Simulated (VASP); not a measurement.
A run of VASP 6.6.1:

The input INCAR:

```
ALGO = Normal
EDIFF = 1E-6
ENCUT = 500
GGA = PS
GGA_COMPAT = False
ISIF = 2
ISMEAR = -1
LASPH = True
LCHARG = False
LREAL = False
LWAVE = False
NBANDS = 16
NELM = 120
PREC = Accurate
SIGMA = 0.1
```

KPOINTS

```
k-points
0
Gamma
  13 13 11
```

The input POSCAR:

```
TiB2
1.0
    2.8777400000      0.0000000000      0.0000000000
   -1.4388700000      2.4921920000      0.0000000000
    0.0000000000      0.0000000000      3.5771745152
Ti B
1 2
Direct
    0.0000000000      0.0000000000      0.0000000000
    0.3333333333      0.6666666667      0.5000000000
    0.6666666667      0.3333333333      0.5000000000
```

Potentials or basis: VASP PAW PBE potentials, release 64 (Ti_sv, B).

Command:

```bash
$ cat potpaw_PBE.64/Ti_sv/POTCAR potpaw_PBE.64/B/POTCAR > POTCAR
$ mpirun -np 1 vasp_std > vasp.out
```

Hardware: 1 thread of Intel Xeon 8481C (shared host).

Question: Estimate the wall time of this run.

Answer: Wall time 38 s on 1 thread of Intel Xeon 8481C, with other jobs on the host, peak memory 0.18 GiB. Counts: scf iterations 14, k points 126.
